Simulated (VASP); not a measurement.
ZnSe: single point with PBE

The system is ZnSe.

```
Zn Se
1.0
     0.00000    2.83500    2.83500
     2.83500    0.00000    2.83500
     2.83500    2.83500    0.00000
Zn Se
1 1
Direct
  0.00000 0.00000 0.00000
  0.25000 0.25000 0.27000
```

| Item | Value |
| --- | --- |
| Program | VASP 6.6.1 |
| Task | single point |
| Functional | PBE |
| Potentials or basis | VASP PAW PBE potentials, release 64 (Zn, Se) |
| Cutoff | 500 eV |
| k mesh | 2 × 2 × 2 |
| Occupations | gaussian, width 0.01 eV |
| Spin | no spin polarisation |
| Dipole correction | no |
| Further INCAR settings | ALGO = Normal; EDIFF = 1e-06; NBANDS = 16 |

```
Pressure               : 8.3 GPa
Largest force          : 0.463 eV/Å
Band gap on the k mesh : 1.07 eV, direct
```

Forces on the atoms (eV/Å):
```
Zn   0.323  0.323 -0.074
Se  -0.323 -0.323  0.074
```

Stress tensor (GPa, compression positive):
```
 8.25  0.26 -1.03
 0.26  8.25 -1.03
-1.03 -1.03  8.34
```

Levels at points of the mesh, in eV from the valence-band top:
```csv
k point,band 7,band 8,band 9,band 10,band 11,band 12
"(0.00, 0.00, 0.00)",-0.20,-0.08,0.00,1.07,5.42,5.46
"(0.50, 0.00, 0.00)",-5.44,-1.12,-0.84,2.28,5.83,6.31
"(0.00, 0.00, 0.50)",-5.60,-1.08,-0.92,2.39,6.00,6.28
"(0.50, 0.50, 0.50)",-5.28,-1.05,-0.89,2.16,5.86,6.14
"(0.50, 0.50, 0.00)",-5.04,-2.34,-2.31,2.69,3.19,10.68
"(0.00, 0.50, 0.50)",-5.03,-2.36,-2.29,2.67,3.22,10.67
```

Run time: 9.3 s on 1 thread of AMD EPYC 7R13 Processor (Zen 3), on a shared host, peak memory 0.13 GiB.

Caveat: the k points lie up to 0.96 Å⁻¹ apart.
